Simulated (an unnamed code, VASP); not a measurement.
**Ga2Sb2CO in VASP and in the unnamed code**

```
Sb Ga O C
1.0
     4.33438    0.00000    0.00000
    -2.16719    3.75368    0.00000
     0.00000    0.00000   23.61974
Sb Ga O C
2 2 1 1
Direct
  0.00000 0.00000 0.16935
  0.33333 0.66667 0.32597
  0.33333 0.66667 0.20681
  0.66667 0.33333 0.35859
  0.33333 0.55556 0.50253
  0.33333 0.55556 0.55122
```

Alike in both runs: task single point; functional PBE; dispersion D3(BJ); k mesh 6 × 6 × 1; occupations gaussian, width 0.1 eV; no spin polarisation.

```csv
,VASP,unnamed code
version,VASP 6.6.1,unnamed code
potentials or method,"VASP PAW PBE potentials, release 64 (Sb, Ga_d, O, C)","scalar-relativistic, plane waves, PAW"
plane-wave cutoff (eV),520,420
valence electrons in the cell,46,66
```

The unnamed code gave:

* gap on the k mesh at the Fermi level (eV): 0.03
* least direct gap on the mesh (eV): 0.16
* rms of the force components (eV/Å): 0.505

Estimate VASP's values.

gap on the k mesh at the Fermi level (eV): 0.03; least direct gap on the mesh (eV): 0.16; rms of the force components (eV/Å): 0.237.

One of these differences is far larger than is usual between the two programs; its cause wasn't traced. VASP's potentials hold 46 valence electrons a cell and the unnamed code's 66, so a difference there can come from the potentials and not from the codes.

Neither program's run includes spin-orbit coupling. Noted on VASP's run: the standard files for N, O and F lose accuracy on very short bonds.

Time and hardware:

|  | VASP | unnamed code |
| --- | --- | --- |
| wall time | not given | 36 s |
| run on | 1 core | 1 thread |
| processor | Intel Xeon 6975P-C (Granite Rapids) | Arm Neoverse V1 |
| launch command | `mpirun -np 1 vasp_std > vasp.out` | `dft run input.yaml --threads 1 --pin off --max-ram 3072MiB --backend cpu --events-out ev --progress --plain --runs-dir out` |

Each time is that of a single run on a shared host, so it is rough. A run may also have computed things that aren't shown. The unnamed code was a development build.
